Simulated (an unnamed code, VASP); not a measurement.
**Hf2Ge3Ru in VASP and in the unnamed code**

```xyz
6
Lattice="3.6042 0.0000 0.0000 0.0000 3.6042 0.0000 0.0000 0.0000 7.8991" Properties=species:S:1:pos:R:3 pbc="T T T"
Hf    0.0000    1.8021    5.7980
Hf    1.8021    0.0000    2.1012
Ge    1.8021    1.8021    0.0000
Ge    0.0000    1.8021    3.0175
Ge    1.8021    0.0000    4.8817
Ru    0.0000    0.0000    0.0000
```

Change from the starting cell: species swapped into the Hf2CuSb3 type (P-4m2, No. 115).

Alike in both runs: task relaxation of cell and atoms; functional PBE; k mesh 6 × 6 × 2; occupations gaussian, width 0.1 eV; no spin polarisation.

```csv
,VASP,unnamed code
version,VASP 6.6.1,unnamed code
potentials or method,"VASP PAW PBE potentials, release 64 (Hf_pv, Ge_d, Ru_pv)","scalar-relativistic, plane waves, PAW"
plane-wave cutoff (eV),600,420
valence electrons in the cell,76,110
```

```tsv
	VASP	unnamed code	unnamed code less VASP
gap on the k mesh at the Fermi level, each at its own relaxed structure (eV)	none	none	-
relaxed volume (Å³/atom)	18.49	18.49	-0.006
relaxed length of the cell vector where the two differ most in proportion (Å)	8.912	8.944	+0.0323
```

A gap of «none» marks a metal or a gap that the smearing closes. VASP's potentials hold 76 valence electrons a cell and the unnamed code's 110, so a difference there can come from the potentials and not from the codes.

The k mesh is coarse, so the values compare programs but aren't converged. Neither program's run includes spin-orbit coupling.

Time and hardware:

- unnamed code: 133 s of wall time on 1 thread of an Arm Neoverse V2, started by `dft run input.yaml --threads 1 --pin off --max-ram 2560MiB --backend cpu --events-out ev --progress --plain --runs-dir out`.

Each run was timed once on a shared host, so it is rough. The unnamed code's time covers its whole relaxation, of 10 steps. The unnamed code was a development build. These times show the scale of the cost.
